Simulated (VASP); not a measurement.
# Sb2Pt (P1) in VASP: single point with r2SCAN

Aim: the single point of Sb2Pt with r2SCAN.

Program: VASP 6.6.1. These are calculated values, not measurements. Logs are shortened: lines on timing, memory, paths and dates and some standing lists are left out, and cuts for length are marked.

## (1) The cell of the first run

The typed cell holds 12 atoms: a = 6.273 Å, b = 6.486 Å, c = 6.169 Å, α = 88.18°, β = 90.61°, γ = 91.13°.

## (2) Single point, r2SCAN

The input, POSCAR:

```
Sb2Pt
1.0
    6.2725088800     -0.0624615800     -0.0326040500
   -0.0624615800      6.4844658400      0.1002896400
   -0.0326040500      0.1002896400      6.1680604100
Pt Sb
4 8
Direct
    0.0095780000      0.0599100000      0.9995420000
    0.4966910000      0.9894370000      0.5133520000
    0.5007970000      0.4808090000      0.0152110000
    0.9925320000      0.4673070000      0.4783710000
    0.3615070000      0.3282230000      0.3896830000
    0.0965470000      0.5720950000      0.9122820000
    0.8890780000      0.1152250000      0.6546910000
    0.5931000000      0.8543550000      0.1300260000
    0.5849300000      0.6305230000      0.6134810000
    0.8888210000      0.3759730000      0.1416780000
    0.1107730000      0.8659750000      0.4041550000
    0.3847530000      0.0810330000      0.9046090000
```

The input, INCAR.step1:

```
SYSTEM = Sb2Pt
ALGO = Normal
EDIFF = 1E-5
ENCUT = 550
GGA = PE
GGA_COMPAT = .False.
ISMEAR = -1
LASPH = .True.
LCHARG = .False.
LREAL = .False.
LWAVE = .True.
NBANDS = 52
NELM = 120
PREC = Accurate
SIGMA = 0.1
```

The input, INCAR.step2:

```
SYSTEM = Sb2Pt
ALGO = Normal
EDIFF = 1E-6
ENCUT = 550
GGA_COMPAT = .False.
ISIF = 2
ISMEAR = -1
ISTART = 1
LASPH = .True.
LCHARG = .False.
LMIXTAU = .True.
LREAL = .False.
LWAVE = .False.
METAGGA = R2SCAN
NBANDS = 52
NELM = 120
PREC = Accurate
SIGMA = 0.1
```

The input, KPOINTS:

```
Automatic mesh
0
Gamma
  3 3 3
  0 0 0.5
```

Potentials or basis: VASP PAW PBE potentials, release 64 (Pt, Sb).

Command:

```
cat potpaw_PBE.64/Pt/POTCAR potpaw_PBE.64/Sb/POTCAR > POTCAR
cp INCAR.step1 INCAR
mpirun -np 1 vasp_std > vasp.out
cp INCAR.step2 INCAR
mpirun -np 1 vasp_std > vasp.out
```

OUTCAR:

```text
SYSTEM = Sb2Pt
   EDIFF = 1E-6
   ENCUT = 550
   ISIF = 2
   ISMEAR = -1
   ISTART = 1
   LASPH = .True.
   LREAL = .False.
   METAGGA = R2SCAN
   NELM = 120
   PREC = Accurate

 ion  position               nearest neighbor table
   1  0.010  0.060  1.000-   7 2.27  10 2.39  12 2.43  11 2.83   8 3.01   6 3.28   6 3.38
   2  0.497  0.989  0.513-   9 2.46   5 2.47  12 2.61  11 2.62   8 2.63   7 2.72
   3  0.501  0.481  0.015-   8 2.60   5 2.63  10 2.64   6 2.68   9 2.69  12 2.78
   4  0.993  0.467  0.478-  10 2.26   5 2.57   7 2.57  11 2.70   6 2.85   9 2.93   6 3.60
   5  0.362  0.328  0.390-   2 2.47   4 2.57   3 2.63   9 2.78  10 3.34  11 3.36  12 3.45  12 3.52
                             7 3.63  10 3.66   6 3.69
   6  0.097  0.572  0.912-  10 2.28   3 2.68   4 2.85   1 3.28   1 3.38   9 3.60   4 3.60  11 3.62
                             7 3.62  11 3.63   5 3.69  12 3.69   9 3.70  12 3.73
   7  0.889  0.115  0.655-   1 2.27   4 2.57  11 2.69   2 2.72  12 3.46  10 3.49  12 3.53  10 3.54
                             6 3.62   5 3.63   9 3.66
   8  0.593  0.854  0.130-  12 2.39   3 2.60   2 2.63   1 3.01   9 3.28  11 3.49   9 3.54  10 3.64
                            11 3.65
   9  0.585  0.631  0.613-   2 2.46   3 2.69   5 2.78   4 2.93   8 3.28   8 3.54  11 3.58   6 3.60
                             7 3.66   6 3.70  12 3.72
  10  0.889  0.376  0.142-   4 2.26   6 2.28   1 2.39   3 2.64   5 3.34   7 3.49   7 3.54   8 3.64
                             5 3.66
  11  0.111  0.866  0.404-   2 2.62   7 2.69   4 2.70   1 2.83   5 3.36   8 3.49   9 3.58   6 3.62
                             6 3.63   8 3.65  12 3.76
  12  0.385  0.081  0.905-   8 2.39   1 2.43   2 2.61   3 2.78   5 3.45   7 3.46   5 3.52   7 3.53
                             6 3.69   9 3.72   6 3.73  11 3.76

  LATTYP: Found a triclinic cell.
 ALAT       =     9.1110795247
 B/A-ratio  =     0.6884919162
 C/A-ratio  =     0.9667074906
 COS(alpha) =     0.0070264665
 COS(beta)  =     0.5131525402
 COS(gamma) =     0.7024910341

  Lattice vectors:

 A1 = (   6.3349704600,  -6.5469274200,  -0.1328936900)
 A2 = (   6.2725088800,  -0.0624615800,  -0.0326040500)
 A3 = (   0.0298575300,  -6.3841762000,   6.0677707700)

Analysis of symmetry for initial positions (statically):
=====================================================================
 Subroutine PRICEL returns:
 Original cell was already a primitive cell.

 Routine SETGRP: Setting up the symmetry group for a
 triclinic supercell.

 Subroutine GETGRP returns: Found  1 space group operations
 (whereof  1 operations were pure point group operations)
 out of a pool of  2 trial point group operations.

The static configuration has the point symmetry C_1 .

Analysis of symmetry for dynamics (positions and initial velocities):
=====================================================================
 Subroutine PRICEL returns:
 Original cell was already a primitive cell.

 Routine SETGRP: Setting up the symmetry group for a
 triclinic supercell.

 Subroutine GETGRP returns: Found  1 space group operations
 (whereof  1 operations were pure point group operations)
 out of a pool of  2 trial point group operations.

The dynamic configuration has the point symmetry C_1 .

 Subroutine INISYM returns: Found  1 space group operations
 (whereof  1 operations are pure point group operations),
 and found     1 'primitive' translations

----------------------------------------------------------------------------------------

                                     Primitive cell

  volume of cell :     250.7852

  direct lattice vectors                    reciprocal lattice vectors
     6.272508880 -0.062461580 -0.032604050     0.159445261  0.001523203  0.000818053
    -0.062461580  6.484465840  0.100289640     0.001523203  0.154268049 -0.002500271
    -0.032604050  0.100289640  6.168060410     0.000818053 -0.002500271  0.162170497

  length of vectors
     6.272904600  6.485542128  6.168961846     0.159454635  0.154295828  0.162191833

  position of ions in fractional coordinates (direct lattice)
     0.009578000  0.059910000  0.999542000
     0.496691000  0.989437000  0.513352000
     0.500797000  0.480809000  0.015211000
     0.992532000  0.467307000  0.478371000
     0.361507000  0.328223000  0.389683000
     0.096547000  0.572095000  0.912282000
     0.889078000  0.115225000  0.654691000
     0.593100000  0.854355000  0.130026000
     0.584930000  0.630523000  0.613481000
     0.888821000  0.375973000  0.141678000
     0.110773000  0.865975000  0.404155000
     0.384753000  0.081033000  0.904609000

  ion indices of the primitive-cell ions
   primitive index   ion index
                 1           1
                 2           2
                 3           3
                 4           4
                 5           5
                 6           6
                 7           7
                 8           8
                 9           9
                10          10
                11          11
                12          12

----------------------------------------------------------------------------------------

 KPOINTS: Automatic mesh

Automatic generation of k-mesh.
 Grid dimensions read from file:
 generate k-points for:    3    3    3

 Generating k-lattice:

  Cartesian coordinates                     Fractional coordinates (reciprocal lattice)
     0.053148420  0.000507734  0.000272684     0.333333333  0.000000000 -0.000000000
     0.000507734  0.051422683 -0.000833424     0.000000000  0.333333333 -0.000000000
     0.000272684 -0.000833424  0.054056832     0.000000000 -0.000000000  0.333333333

  Length of vectors
     0.053151545  0.051431943  0.054063944

  Shift w.r.t. Gamma in fractional coordinates (k-lattice)
     0.000000000  0.000000000  0.500000000

 Subroutine IBZKPT returns following result:
 ===========================================

 Found     14 irreducible k-points:

 Following reciprocal coordinates:
            Coordinates               Weight
  0.000000 -0.000000  0.166667      2.000000
  0.333333  0.000000  0.166667      2.000000
 -0.333333 -0.000000  0.166667      2.000000
 -0.000000  0.333333  0.166667      2.000000
  0.333333  0.333333  0.166667      2.000000
 -0.333333  0.333333  0.166667      2.000000
  0.000000 -0.333333  0.166667      2.000000
  0.333333 -0.333333  0.166667      2.000000
 -0.333333 -0.333333  0.166667      2.000000
  0.000000  0.000000  0.500000      1.000000
  0.333333  0.000000  0.500000      2.000000
 -0.000000  0.333333  0.500000      2.000000
  0.333333  0.333333  0.500000      2.000000
 -0.333333  0.333333  0.500000      2.000000
   k-points           NKPTS =     14   k-points in BZ     NKDIM =     14   number of bands    NBANDS=     52
   number of dos      NEDOS =    301   number of ions     NIONS =     12
   total plane-waves  NPLWV = 115200
   dimension x,y,z NGX =    48 NGY =   50 NGZ =   48
   dimension x,y,z NGXF=    96 NGYF=  100 NGZF=   96
   ions per type =               4   8
   NGX,Y,Z   is equivalent  to a cutoff of  12.72, 12.82, 12.94 a.u.
   NGXF,Y,Z  is equivalent  to a cutoff of  25.44, 25.63, 25.87 a.u.
 SYSTEM =  Sb2Pt
   PREC   = accura    normal or accurate (medium, high low for compatibility)
   ISTART =      1    job   : 0-new  1-cont  2-samecut
   ICHARG =      0    charge: 1-file 2-atom 10-const
   ISPIN  =      1    spin polarized calculation?
   LNONCOLLINEAR =      F non collinear calculations
   LSORBIT =      F    spin-orbit coupling
   LASPH  =      T    aspherical Exc in radial PAW
   ENCUT  =  550.0 eV  40.42 Ry    6.36 a.u.  12.00 12.40 11.80*2*pi/ulx,y,z
   NELM   =    120;   NELMIN=  2; NELMDL=  0     # of ELM steps
   EDIFF  = 0.1E-05   stopping-criterion for ELM
   LREAL  =      F    real-space projection
   EDIFFG = 0.1E-04   stopping-criterion for IOM
   NSW    =      0    number of steps for IOM
   IBRION =     -1    ionic relax: 0-MD 1-quasi-New 2-CG
   NFREE  =      0    steps in history (QN), initial steepest desc. (CG)
   ISIF   =      2    stress and relaxation
   ISYM   =      2    0-nonsym 1-usesym 2-fastsym
   POTIM  = 0.5000    time-step for ionic-motion
   TEBEG  =    0.0;   TEEND  =   0.0 temperature during run
   PSTRESS=    0.0 pullay stress
   NELECT =      80.0000    total number of electrons
   NUPDOWN=      -1.0000    fix difference up-down
   EMIN   =  10.00;   EMAX   =-10.00  energy-range for DOS
   EFERMI =   0.00;   METHOD = LEGACY
   ISMEAR =    -1;   SIGMA  =   0.10  broadening in eV -4-tet -1-fermi 0-gaus
   EFERMI_NEDOS =   21; number of points for ismear=-14 and -15
   IALGO  =     38    algorithm
   IMIX   =      4    mixing-type and parameters
     AMIX     =   0.40;   BMIX     =  1.00
     AMIX_MAG =   1.60;   BMIX_MAG =  1.00
  volume/ion in A,a.u.               =      20.90       141.03
  Fermi-wavevector in a.u.,A,eV,Ry     =   1.118590  2.113828 17.024195  1.251243
  Thomas-Fermi vector in A             =   2.255222
   LORBIT       =      0    0 simple, 1 ext, 2 COOP (PROOUT), +10 PAW based schemes
   METAGGA = R2SCAN    functional components
   LHFCALC =     F    Hartree Fock is set to
   AEXX    =    0.0000 exact exchange contribution
   IVDW    =     0    specifies the selected vdW correction
   LEPSILON=     F    determine dielectric tensor
   LRPA    =     F    only Hartree local field effects (RPA)
 non-spin polarized calculation
  energy-cutoff  :      550.00
  volume of cell :      250.79
 maximum number of plane-waves:      7366
   NGX = 23   NGY = 25   NGZ = 23

 number of electron      79.9999999 magnetization

 Free energy of the ion-electron system (eV)
  ---------------------------------------------------
  ext. energy  EPLUGINS =         0.00000000
  ---------------------------------------------------
  free energy    TOTEN  =      -409.67976477 eV

  energy without entropy =     -409.61741853  energy(sigma->0) =     -409.64859165

 E-fermi :  10.4496     XC(G=0): -11.9152

 val. band max:       10.4428144965   @ k =   0.0000  -0.0000   0.1667
 cond. band min:      10.6947475527   @ k =   0.0000  -0.0000   0.1667
 fundamental gap:      0.2519330562
 Fermi energy:        10.4496107714

 k-point     1 :       0.0000   -0.0000    0.1667
  band No.  band energies     occupation
      1      -4.0585      2.00000
      2      -2.5283      2.00000
      3      -1.7805      2.00000
      4      -1.0909      2.00000
      5       0.4141      2.00000
      6       0.7538      2.00000
[... 44 lines left out ...]
     51      15.7734      0.00000
     52      15.9916      0.00000

 k-point     2 :       0.3333    0.0000    0.1667
  band No.  band energies     occupation
      1      -3.6916      2.00000
      2      -2.7872      2.00000
      3      -1.6498      2.00000
      4      -1.2756      2.00000
      5       0.5659      2.00000
      6       0.6146      2.00000
[... 44 lines left out ...]
     51      15.2503      0.00000
     52      15.6245      0.00000
[... 603 lines left out ...]
     51      14.3173      0.00000
     52      14.9679      0.00000

 k-point    14 :      -0.3333    0.3333    0.5000
  band No.  band energies     occupation
      1      -3.0311      2.00000
      2      -2.3735      2.00000
      3      -1.9731      2.00000
      4      -1.0143      2.00000
      5      -0.4741      2.00000
      6       0.0388      2.00000
[... 44 lines left out ...]
     51      14.4748      0.00000
     52      14.6457      0.00000

------------------------ aborting loop because EDIFF is reached ----------------------------------------

  FORCE on cell =-STRESS in cart. coord.  units (eV):
  Direction    XX          YY          ZZ          XY          YZ          ZX
  --------------------------------------------------------------------------------------
  -------------------------------------------------------------------------------------
  Total       34.8965495     32.8840819     57.6416831     -1.9999232    -10.8281823      2.2397694
  in kB      222.9415854    210.0846491    368.2521171    -12.7767948    -69.1773876     14.3090862
  external PRESSURE =     267.0927839 kB  Pullay stress =       0.0000000 kB

 VOLUME and BASIS-vectors are now :
 -----------------------------------------------------------------------------
  energy-cutoff  :      550.00
  volume of cell :      250.79
      direct lattice vectors                 reciprocal lattice vectors
     6.272508880 -0.062461580 -0.032604050     0.159445261  0.001523203  0.000818053
    -0.062461580  6.484465840  0.100289640     0.001523203  0.154268049 -0.002500271
    -0.032604050  0.100289640  6.168060410     0.000818053 -0.002500271  0.162170497

 POSITION                                       TOTAL-FORCE (eV/Angst)
 -----------------------------------------------------------------------------------
      0.02375      0.48813      6.17093        -0.222074     -6.373197      5.380589
      3.03696      6.43643      3.24942         0.300313     -0.156779      0.489342
      3.11073      3.08803      0.12571        -0.534147     -0.654781     -0.556052
      6.18088      3.01622      2.96513         0.712572      3.097240      6.916750
      2.23435      2.14485      2.42472         0.512882      2.289331     -0.600726
      0.54011      3.79519      5.68124         5.655861      6.337125     -6.873367
      5.54821      0.75730      4.02074        -3.069137      0.836485     -5.061476
      3.66262      5.51603      0.86835         4.505119     -2.663645      2.994557
      3.60959      4.11359      3.82815         1.826769     -3.026559      1.106602
      5.54703      2.39668      0.88261        -8.442867     -3.960600      1.320693
      0.62756      5.64900      2.57609        -0.205285     -0.644994     -1.452760
      2.37881      0.59215      5.57527        -1.040007      4.920373     -3.664152
 -----------------------------------------------------------------------------------
    total drift:                               -0.000059      0.000133      0.000019

  FREE ENERGIE OF THE ION-ELECTRON SYSTEM (eV)
  ---------------------------------------------------
  free  energy   TOTEN  =      -409.6797647652 eV

  energy  without entropy=     -409.6174185259  energy(sigma->0) =     -409.64859165
```

Run time: 11 min. Hardware: 1 thread of Intel Xeon 8259CL, shared host; peak memory 0.44 GiB.

What came out:

| Item | Value |
| --- | --- |
| Free energy | -409.6798 eV |
| Pressure | 26.7 GPa |
| Largest force | 10.927 eV/Å |
| Band gap on the k mesh | 0.08 eV (least direct gap 0.41 eV) |

Forces in eV/Å, atoms in the order of the input:
```
Pt  -0.222 -6.373  5.381
Pt   0.300 -0.157  0.489
Pt  -0.534 -0.655 -0.556
Pt   0.713  3.097  6.917
Sb   0.513  2.289 -0.601
Sb   5.656  6.337 -6.873
Sb  -3.069  0.836 -5.061
Sb   4.505 -2.664  2.995
Sb   1.827 -3.027  1.107
Sb  -8.443 -3.961  1.321
Sb  -0.205 -0.645 -1.453
Sb  -1.040  4.920 -3.664
```

Stress tensor (GPa, compression positive):
```
22.29 -1.28  1.43
-1.28 21.01 -6.92
 1.43 -6.92 36.83
```

Levels at points of the mesh, in eV from the valence-band top:
```csv
k point,band 38,band 39,band 40,band 41,band 42,band 43
"(0.00, 0.00, 0.50)",-1.42,-1.00,-0.49,0.68,1.03,1.62
```

Caveat: the stress differs along the axes, from 21 to 37 GPa; the smearing spreads over this small gap; the PAW data sets were made with another functional, which shifts forces and pressure a little; spin-orbit coupling is left out, which moves the levels of the heavy elements; a shifted mesh leaves out Γ, where band edges can lie. A k mesh can miss the band edges.

The gap in the log of VASP goes by the Fermi energy; the results here count the filled bands.